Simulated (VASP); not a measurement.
The system is YZn3Hg.

```
Y Zn Hg
1.0
     4.45266    0.00000    0.00000
     0.00000    4.45266    0.00000
     0.00000    0.00000    4.45266
Y Zn Hg
1 3 1
Cartesian
  0.0000 0.0000 0.0000
  2.2263 2.2263 0.0000
  0.0000 2.2263 2.2263
  2.2263 0.0000 2.2263
  2.2263 2.2263 2.2263
```

The cell was generated, and may not be a known phase.

* Program: VASP 6.6.1
* Task: relaxation of cell and atoms
* Functional: PBE
* Potentials or basis: VASP PAW PBE potentials, release 64 (Y_sv, Zn, Hg)
* Cutoff: 500 eV
* k mesh: 4 × 4 × 4
* Occupations: gaussian, width 0.1 eV
* Spin: no spin polarisation

At the start: pressure 35.2 GPa; volume 17.66 Å³/atom.

Problem. How do energy, volume and symmetry change on relaxing?

Solution. Over 3 steps the energy falls by 491.6 meV/atom and the volume is 23.73 Å³/atom (+34.4 %); space group Pm-3m (No. 221, to 0.1 Å) before and after.

The path:
| step | energy change (eV) | largest force (eV/Å) | pressure (GPa) | volume (Å³) |
| --- | --- | --- | --- | --- |
| 1 | 0.0000 | 0.0000 | 35.25 | 88.28 |
| 2 | -1.7770 | 0.0000 | -5.94 | 147.79 |
| 3 | -2.4578 | 0.0000 | 0.06 | 118.67 |

Final structure:
```
Y Zn Hg
1.0
     4.91407    0.00000    0.00000
     0.00000    4.91407    0.00000
     0.00000    0.00000    4.91407
Y Zn Hg
1 3 1
Direct
  0.00000 0.00000 0.00000
  0.50000 0.50000 0.00000
  0.00000 0.50000 0.50000
  0.50000 0.00000 0.50000
  0.50000 0.50000 0.50000
```

Caveat: the volume moved by over 15 % at a fixed basis, so the end points are rough.

Timing: the PBE cell relaxation behind this (5 atoms in its input) took 2.3 min on one MPI rank of Intel Xeon 8481C. The command was `mpirun -np 1 vasp_std > vasp.out`. The host was shared with other jobs.
